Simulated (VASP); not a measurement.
# NiO in VASP: further runs

NiO is run at these levels: PBE+U; tasks: single point.

Program: VASP 6.6.1. These are calculated values, not measurements. Logs are shortened: lines on timing, memory, paths and dates and some standing lists are left out, and cuts for length are marked.

### 1 The cell of the first run

The typed cell holds 4 atoms: a = 5.203 Å, b = 5.203 Å, c = 5.203 Å, α = 33.59°, β = 33.59°, γ = 33.59°.

### 2 Single point, PBE+U, collinear spin, antiferromagnetic start

INCAR reads:

```
PREC = Accurate
ENCUT = 520
EDIFF = 1E-7
ISMEAR = -1
SIGMA = 0.05
LREAL = False
LASPH = True
NELM = 150
ALGO = Normal
ISIF = 2
LWAVE = False
LCHARG = False
ISPIN = 2
MAGMOM = 1.85 -1.85 0 0
LORBIT = 11
LMAXMIX = 4
LDAU = True
LDAUTYPE = 2
LDAUL = 2 -1
LDAUU = 6.2 0
LDAUJ = 0 0
LDAUPRINT = 1
GGA = PE
NBANDS = 28
```

KPOINTS reads:

```
regular mesh
0
Gamma
  10 10 10
```

POSCAR reads:

```
NiO
1.0
   -2.1228604664     -2.1228604664      4.2491414864
   -4.2491414864     -2.1228604664      2.1228604664
   -2.1228604664     -4.2491414864      2.1228604664
Ni O
2 2
Direct
    0.0000000000      0.0000000000      0.0000000000
    0.5000000000      0.5000000000      0.5000000000
    1.2499999993     -0.7500000007     -0.7500000007
    1.7500000007     -0.2499999993     -0.2499999993
```

Potentials or basis: VASP PAW PBE potentials, release 64 (Ni, O).

Launch:

```bash
> cat potpaw_PBE.64/Ni/POTCAR potpaw_PBE.64/O/POTCAR > POTCAR
> mpirun -np 1 vasp_std > vasp.out
```

OUTCAR:

```text
PREC = Accurate
   ENCUT = 520
   EDIFF = 1E-7
   ISMEAR = -1
   LREAL = False
   LASPH = True
   NELM = 150
   ISIF = 2
   ISPIN = 2
   LORBIT = 11
   GGA = PE

 ion  position               nearest neighbor table
   1  0.000  0.000  0.000-   4 2.13   4 2.13   4 2.13   3 2.13   3 2.13   3 2.13   2 3.00   2 3.00
                             2 3.00   2 3.00   2 3.00   2 3.00
   2  0.500  0.500  0.500-   3 2.13   4 2.13   3 2.13   3 2.13   4 2.13   4 2.13   1 3.00   1 3.00
                             1 3.00   1 3.00   1 3.00   1 3.00
   3  0.250  0.250  0.250-   2 2.13   2 2.13   2 2.13   1 2.13   1 2.13   1 2.13
   4  0.750  0.750  0.750-   2 2.13   2 2.13   2 2.13   1 2.13   1 2.13   1 2.13

  LATTYP: Found a trigonal (rhomboedric) cell.
 ALAT       =     5.2027181829
 COS(alpha) =     0.8329752920

  Lattice vectors:

 A1 = (  -2.1228604664,  -2.1228604664,   4.2491414864)
 A2 = (  -4.2491414864,  -2.1228604664,   2.1228604664)
 A3 = (  -2.1228604664,  -4.2491414864,   2.1228604664)

Analysis of symmetry for initial positions (statically):
=====================================================================
 Subroutine PRICEL returns following result:

  LATTYP: Found a trigonal (rhomboedric) cell.
 ALAT       =     3.0045972460
 COS(alpha) =     0.4991948395
[... 12 lines left out ...]
 Subroutine GETGRP returns: Found 12 space group operations
 (whereof 12 operations were pure point group operations)
 out of a pool of 12 trial point group operations.

The static configuration has the point symmetry D_3d.

Analysis of symmetry for dynamics (positions and initial velocities):
=====================================================================
 Subroutine PRICEL returns following result:

  LATTYP: Found a trigonal (rhomboedric) cell.
 ALAT       =     3.0045972460
 COS(alpha) =     0.4991948395
[... 12 lines left out ...]
 Subroutine GETGRP returns: Found 12 space group operations
 (whereof 12 operations were pure point group operations)
 out of a pool of 12 trial point group operations.
[... 227 lines left out ...]
  o =  0.9803  v = -0.8165 -0.4082  0.0002 -0.4082  0.0000  0.0000  0.0000  0.0000  0.0000  0.0000      0.0000  0.0000  0.0000  0.0000  0.0000  0.0000  0.0000  0.0000  0.0000  0.0000
  o =  0.9804  v =  0.5774 -0.5774 -0.0000 -0.5774  0.0000  0.0000  0.0000  0.0000  0.0000  0.0000      0.0000  0.0000  0.0000  0.0000  0.0000  0.0000  0.0000  0.0000  0.0000  0.0000
  o =  0.9822  v =  0.0000  0.0000  0.0000  0.0000  0.0000  0.5774 -0.5774 -0.0000 -0.5774 -0.0000      0.0000  0.0000  0.0000  0.0000  0.0000  0.0000  0.0000  0.0000  0.0000  0.0000
  o =  0.9822  v =  0.0000  0.0000  0.0000  0.0000  0.0000  0.4271 -0.3891  0.0004  0.8162  0.0007      0.0000  0.0000  0.0000  0.0000  0.0000  0.0000  0.0000  0.0000  0.0000  0.0000
  o =  0.9822  v =  0.0000  0.0000  0.0000  0.0000  0.0000  0.6959  0.7178  0.0007 -0.0220 -0.0004      0.0000  0.0000  0.0000  0.0000  0.0000  0.0000  0.0000  0.0000  0.0000  0.0000
  o =  1.0242  v =  0.0000  0.0000  0.0000  0.0000  0.0000  0.0000  0.0006 -0.0000 -0.0006  1.0000      0.0000  0.0000  0.0000  0.0000  0.0000  0.0000  0.0000  0.0000  0.0000  0.0000
  o =  1.0242  v =  0.0000  0.0000  0.0000  0.0000  0.0000  0.0007  0.0003 -1.0000  0.0003 -0.0000      0.0000  0.0000  0.0000  0.0000  0.0000  0.0000  0.0000  0.0000  0.0000  0.0000

 number of electron      31.9999993 magnetization      -0.0000000

 Free energy of the ion-electron system (eV)
  ---------------------------------------------------
  ext. energy  EPLUGINS =         0.00000000
  ---------------------------------------------------
  free energy    TOTEN  =       -20.43410990 eV

  energy without entropy =      -20.43410990  energy(sigma->0) =      -20.43410990

 E-fermi :   6.6596     XC(G=0): -12.3382

 val. band max:        5.6361419447   @ k =   0.5000   0.5000   0.5000
 cond. band min:       8.6725032603   @ k =   0.0000   0.0000   0.0000
 fundamental gap:      3.0363613156
 Fermi energy:         6.6596232246

 spin component 1

 k-point     1 :       0.0000    0.0000    0.0000
  band No.  band energies     occupation
      1     -12.2166      1.00000
      2     -10.9141      1.00000
      3      -0.9621      1.00000
      4      -0.4525      1.00000
      5      -0.4524      1.00000
      6       1.3819      1.00000
[... 1481 lines left out ...]
     27      24.5858      0.00000
     28      27.0565      0.00000

 [... further k-points ...]

------------------------ aborting loop because EDIFF is reached ----------------------------------------

  FORCE on cell =-STRESS in cart. coord.  units (eV):
  Direction    XX          YY          ZZ          XY          YZ          ZX
  --------------------------------------------------------------------------------------
  -------------------------------------------------------------------------------------
  Total       -1.9085316     -1.9085316     -1.9085316      0.0062612     -0.0062612     -0.0062612
  in kB      -79.6181825    -79.6181825    -79.6181825      0.2611984     -0.2611984     -0.2611984
  external PRESSURE =     -79.6181825 kB  Pullay stress =       0.0000000 kB

 VOLUME and BASIS-vectors are now :
 -----------------------------------------------------------------------------
  energy-cutoff  :      520.00
  volume of cell :       38.41
      direct lattice vectors                 reciprocal lattice vectors
    -2.122860466 -2.122860466  4.249141486     0.117528837  0.117528837  0.352775883
    -4.249141486 -2.122860466  2.122860466    -0.352775883  0.117528837 -0.117528837
    -2.122860466 -4.249141486  2.122860466     0.117528837 -0.352775883 -0.117528837

 POSITION                                       TOTAL-FORCE (eV/Angst)
 -----------------------------------------------------------------------------------
      0.00000      0.00000      0.00000        -0.000000     -0.000000     -0.000000
     -4.24743     -4.24743      4.24743        -0.000000     -0.000000     -0.000000
     -2.12372     -2.12372      2.12372         0.000000      0.000000      0.000000
     -6.37115     -6.37115      6.37115         0.000000     -0.000000      0.000000
 -----------------------------------------------------------------------------------
    total drift:                               -0.000000     -0.000000      0.000000

  FREE ENERGIE OF THE ION-ELECTRON SYSTEM (eV)
  ---------------------------------------------------
  free  energy   TOTEN  =       -20.4341099023 eV

  energy  without entropy=      -20.4341099022  energy(sigma->0) =      -20.43410990

 total charge

# of ion       s       p       d       tot
------------------------------------------
    1        0.327   0.384   8.199   8.909
    2        0.327   0.384   8.199   8.909
    3        1.550   3.446   0.000   4.996
    4        1.550   3.446   0.000   4.996
--------------------------------------------------
tot          3.754   7.659  16.397  27.810

 magnetization (x)

# of ion       s       p       d       tot
------------------------------------------
    1       -0.001  -0.004   1.764   1.759
    2        0.001   0.004  -1.764  -1.759
    3        0.000   0.000   0.000   0.000
    4        0.000   0.000   0.000   0.000
--------------------------------------------------
tot          0.000   0.000   0.000   0.000
```

Run time: 7.7 min. Hardware: 1 thread of AMD EPYC 9R45 (Zen 5), shared host; peak memory 0.37 GiB.

What came out:

```yaml
Free_energy: -20.4341 eV
Pressure: -8.0 GPa
Band_gap_on_the_k_mesh: 3.04 eV
Net_moment: 0.00 μB per cell
Site_moments: Ni +1.76, -1.76; O +0.00 μB
Valence_electrons_inside_the_program's_atomic_spheres: Ni 8.91; O 5.00
```

Levels at points of the mesh, in eV from the valence-band top:
Spin up:
```csv
k point,band 12,band 13,band 14,band 15,band 16,band 17,band 18,band 19,band 20,band 21
"(0.00, 0.00, 0.00)",-0.70,-0.70,-0.68,-0.68,-0.66,3.04,4.24,4.24,7.14,11.31
"(0.50, 0.00, 0.00)",-2.21,-1.87,-1.66,-1.22,-0.58,4.17,4.19,8.74,9.04,10.93
"(0.50, 0.50, 0.00)",-2.04,-1.98,-1.96,-0.63,-0.52,4.41,4.54,7.15,7.49,11.30
"(0.50, 0.50, 0.50)",-1.93,-1.25,-1.25,0.00,0.00,4.11,4.11,5.74,5.86,12.99
```
Spin down:
| k point | band 12 | band 13 | band 14 | band 15 | band 16 | band 17 | band 18 | band 19 | band 20 | band 21 |
| --- | --- | --- | --- | --- | --- | --- | --- | --- | --- | --- |
| (0.00, 0.00, 0.00) | -0.70 | -0.70 | -0.68 | -0.68 | -0.66 | 3.04 | 4.24 | 4.24 | 7.14 | 11.31 |
| (0.50, 0.00, 0.00) | -2.21 | -1.87 | -1.66 | -1.22 | -0.58 | 4.17 | 4.19 | 8.74 | 9.04 | 10.93 |
| (0.50, 0.50, 0.00) | -2.04 | -1.98 | -1.96 | -0.63 | -0.52 | 4.41 | 4.54 | 7.15 | 7.49 | 11.30 |
| (0.50, 0.50, 0.50) | -1.93 | -1.25 | -1.25 | 0.00 | 0.00 | 4.11 | 4.11 | 5.74 | 5.86 | 12.99 |

Eigenvalues of the final occupation matrices:
| site | spin | trace | eigenvalues |
| --- | --- | --- | --- |
| site 1 d | 1 | 4.99 | 0.98 0.98 0.98 1.02 1.02 |
| site 1 d | 2 | 3.23 | 0.14 0.14 0.98 0.98 0.98 |
| site 2 d | 1 | 3.23 | 0.14 0.14 0.98 0.98 0.98 |
| site 2 d | 2 | 4.99 | 0.98 0.98 0.98 1.02 1.02 |

Caveat: the cell stands under tension. A k mesh can miss the band edges.

(Part 1 of 2 ends here.)
